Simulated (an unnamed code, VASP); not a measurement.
## CuI: VASP beside the unnamed code

```
Cu I
1.0
     0.00000    3.01204    3.01204
     3.01204    0.00000    3.01204
     3.01204    3.01204    0.00000
Cu I
1 1
Direct
  0.25000 0.25000 0.25000
  0.00000 0.00000 0.00000
```

Alike in both runs: task single point; functional PBE; k mesh 6 × 6 × 6; occupations methfessel-paxton of order 1, width 0.05 eV; no spin polarisation.

|  | VASP | unnamed code |
| --- | --- | --- |
| version | VASP 6.6.1 | unnamed code |
| potentials or method | VASP PAW PBE potentials, release 64 (Cu, I) | plane waves |
| plane-wave cutoff (eV) | 520 | 420 |
| valence electrons in the cell | 18 | 36 |

```tsv
	VASP	unnamed code	unnamed code less VASP
gap on the k mesh at the Fermi level (eV)	1.19	1.17	-0.023
pressure (GPa)	1.2	1.2	0.00
```

The functional is the same, so the differences come from potentials, cutoffs and numerics. VASP's potentials hold 18 valence electrons a cell and the unnamed code's 36, so a difference there can come from the potentials and not from the codes.

Neither program's run includes spin-orbit coupling.

Run times:

|  | VASP | unnamed code |
| --- | --- | --- |
| wall time | not given | 1.2 s |
| run on | 1 core | 4 threads |
| processor | Intel Xeon Platinum 8259CL (Skylake/Cascade Lake) | Arm Neoverse N1 |
| launch command | `mpirun -np 1 vasp_std > vasp.out` | `dft run input.yaml --threads 4 --pin off --max-ram 3686MiB --backend cpu --events-out ev --progress --plain --runs-dir out` |

Each time is that of a single run on a shared host, so it is rough. A run may also have computed things that aren't shown. The unnamed code was a development build.
